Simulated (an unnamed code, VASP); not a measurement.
**One calculation of Os3N, two programs**

```
Os N
1.0
     6.78366    0.00000    0.00000
    -3.39183    5.87482    0.00000
     0.00000    0.00000    2.68659
Os N
6 2
Direct
  0.80963 0.61925 0.25000
  0.19037 0.80963 0.75000
  0.38075 0.19037 0.25000
  0.19037 0.38075 0.75000
  0.80963 0.19037 0.25000
  0.61925 0.80963 0.75000
  0.33333 0.66667 0.25000
  0.66667 0.33333 0.75000
```

Alike in both runs: functional PBE; k mesh 6 × 6 × 14; occupations gaussian, width 0.1 eV; no spin polarisation.

The unnamed code relaxed the structure, and its values are those at the end. VASP's run is a single point on that final structure, the one shown.

```csv
,VASP,unnamed code
version,VASP 6.6.1,unnamed code
potentials or method,"VASP PAW PBE potentials, release 64 (Os, N)","scalar-relativistic, plane waves, PAW"
plane-wave cutoff (eV),520,420
valence electrons in the cell,58,106
```

The unnamed code gave:

- gap on the k mesh at the Fermi level (eV): none
- pressure (GPa): 0.0
- rms of the force components (eV/Å): 0.002

**Question.** Which values does VASP return?

**Answer.** gap on the k mesh at the Fermi level (eV): none; pressure (GPa): 0.7; rms of the force components (eV/Å): 0.060.

A gap of «none» marks a metal or a gap that the smearing closes. With one functional, cell and mesh, what is left measures potentials, basis and numerics. VASP's potentials hold 58 valence electrons a cell and the unnamed code's 106, so a difference there can come from the potentials and not from the codes.

Spin-orbit coupling is off throughout.

How long it took:

- unnamed code: 98 s of wall time on 1 thread of an Arm Neoverse V2, started by `dft run input.yaml --threads 1 --pin off --max-ram 2560MiB --backend cpu --events-out ev --progress --plain --runs-dir out`.

Each time is that of a single run on a shared host, so it is rough. The unnamed code's time covers its whole relaxation, of 5 steps. The unnamed code was a development build.
